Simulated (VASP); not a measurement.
Write the native input for VASP 6.6.1 that does the following.

| Quantity | Value |
| --- | --- |
| Task | relaxation of cell and atoms |
| Functional | PBE |
| Potentials or basis | VASP PAW PBE potentials, release 64 (As, S) |
| Cutoff | 500 eV |
| k mesh | 6 × 6 × 4 |
| Occupations | gaussian, width 0.1 eV |
| Spin | no spin polarisation |
| Dipole correction | no |
| Further INCAR settings | ALGO = Normal; EDIFF = 1e-07; IBRION = 2; EDIFFG = -0.04; NSW = 90; ISIF = 3 |

The structure of As2S lies in POSCAR:

```
As2S
1.0
    4.1186735700      0.0000000000      0.0000000000
   -2.0593367900      3.5668759400      0.0000000000
    0.0000000000      0.0000000000      4.4582452000
As S
2 1
Direct
    0.3333333300      0.6666666700      0.5000000000
    0.6666666700      0.3333333300      0.5000000000
    0.0000000000      0.0000000000      0.0000000000
```

The cell was generated, and may not be a known phase.

One way to write it, as run:

INCAR

```
PREC = Accurate
ENCUT = 500
EDIFF = 1E-7
ISMEAR = 0
SIGMA = 0.1
LREAL = False
LASPH = True
NELM = 120
ALGO = Normal
ISIF = 3
LWAVE = False
LCHARG = False
GGA = PE
IBRION = 2
NSW = 90
EDIFFG = -0.04
GGA_COMPAT = False
NELMIN = 4
```

KPOINTS

```
regular mesh
0
Gamma
  6 6 4
```

Potentials or basis: VASP PAW PBE potentials, release 64 (As, S).

Run with:

```console
$ cat potpaw_PBE.64/As/POTCAR potpaw_PBE.64/S/POTCAR > POTCAR
$ mpirun -np 1 vasp_std > vasp.out
```

Results of the run:

```json
{
 "Relaxed volume": "18.78 Å³/atom",
 "Relaxed cell": "a = 4.485 Å, b = 4.485 Å, c = 3.234 Å, α = 90.00°, β = 90.00°, γ = 120.00°",
 "Space group after relaxing (to 0.1 Å)": "P6/mmm (No. 191)",
 "Energy gained by relaxing": "269.0 meV/atom",
 "Ionic steps": "19",
 "Pressure after relaxing": "-0.1 GPa",
 "Band gap on the k mesh": "zero (bands 8 and 9 overlap by 3.84 eV)"
}
```

Caveat: a cell axis changed by over 15 % at a fixed basis, so the end point is rough.

Wall time 4.7 min on 1 thread of Intel(R) Xeon(R) Processor (Emerald Rapids), with other jobs on the host, peak memory 0.19 GiB.
